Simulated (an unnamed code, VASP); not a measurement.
One calculation of TaS2, two programs

File INCAR:

```
ALGO     = Normal         # electronic algorithm
DIPOL    = 0.5 0.5 0.374
EDIFF    = 1E-6           # SCF threshold, eV
ENCUT    = 400            # plane-wave cutoff, eV
GGA      = PS             # functional
GGA_COMPAT= False        
IDIPOL   = 3            
ISIF     = 2              # what is computed and relaxed
ISMEAR   = 0              # smearing method
LASPH    = True           # aspherical terms in the spheres
LCHARG   = False          # write CHGCAR
LDIPOL   = True         
LREAL    = False          # projectors in reciprocal space
LWAVE    = False          # write WAVECAR
NBANDS   = 18             # bands
NELM     = 120            # most SCF steps
NELMDL   = -8           
PREC     = Accurate       # precision mode
SIGMA    = 0.04           # smearing width, eV
```

The input KPOINTS:

```
k-points
0
Gamma
  12 12 1
```

Contents of POSCAR:

```
TaS2
1.0
    3.2500403369      0.0000000000      0.0000000000
   -1.6250201684      2.8146174951      0.0000000000
    0.0000000000      0.0000000000     24.9200000000
S Ta
2 1
Direct
    0.6666666667      0.3333333333      0.3105130967
    0.6666666667      0.3333333333      0.4368256707
    0.3333333333      0.6666666667      0.3737635038
```

Input for the unnamed code:

```yaml
crystal:
  lattice:
    - [3.2500403369, 0.0, 0.0]
    - [-1.6250201684, 2.8146174951, 0.0]
    - [0.0, 0.0, 24.92]
  atoms:
    - { symbol: S, position: [0.6666666667, 0.3333333333, 0.3105130967] }
    - { symbol: Ta, position: [0.3333333333, 0.6666666667, 0.3737635038] }
    - { symbol: S, position: [0.6666666667, 0.3333333333, 0.4368256707] }
basis:
  ecutwfc: 420
kpoints:
  mp_grid: { grid: [12, 12, 1] }
hamiltonian:
  xc: pbesol
  pseudopotentials: { kind: paw, paw: { folder: soft_1 } }
scf:
  occupations: { method: gaussian, width: 0.04 }
  n_extra_bands: 7
  max_iter: 160
output:
  forces: true
  eigenvalues: true
  write_density: true
  write_potential: true
  elf: true
  volumetric_format: npy
efield:
  axis: 3
  dipole_correction: true
```

Alike in both runs: task single point; functional PBEsol; k mesh 12 × 12 × 1; occupations gaussian, width 0.04 eV; no spin polarisation.

|  | VASP | unnamed code |
| --- | --- | --- |
| version | VASP 6.6.1 | unnamed code |
| potentials or method | VASP PAW PBE potentials, release 64 (S, Ta_pv), cutoff 400 eV | scalar-relativistic, plane waves, PAW |
| valence electrons in the cell | 23 | 25 |

```tsv
	VASP	unnamed code	unnamed code less VASP
gap on the k mesh at the Fermi level (eV)	none	none	-
rms of the force components (eV/Å)	0.024	0.027	+0.0026
```

VASP's potentials were made for PBE, not for PBEsol, and the unnamed code warns of the same on its side. A gap of «none» marks a metal or a gap that the smearing closes. VASP's potentials hold 23 valence electrons a cell and the unnamed code's 25, so a difference there can come from the potentials and not from the codes. The unnamed code's warnings: xc potential rough in thin density.

Neither program's run includes spin-orbit coupling.

Run times:

|  | unnamed code | VASP |
| --- | --- | --- |
| wall time | 3.5 s | not given |
| run on | 2 threads | 1 core |
| processor | Intel Xeon 6975P-C (Granite Rapids) | AMD EPYC 7R13 (Zen 3) |
| launch command | `dft run input.yaml --threads 2 --pin off --max-ram 5120MiB --backend cpu --events-out ev --progress --plain --runs-dir out` | `mpirun -np 1 vasp_std > vasp.out` |

Each time is that of a single run on a host shared with other jobs, which can slow it. A time includes anything else that the run computed. The unnamed code was a development build. These times show the scale of the cost.
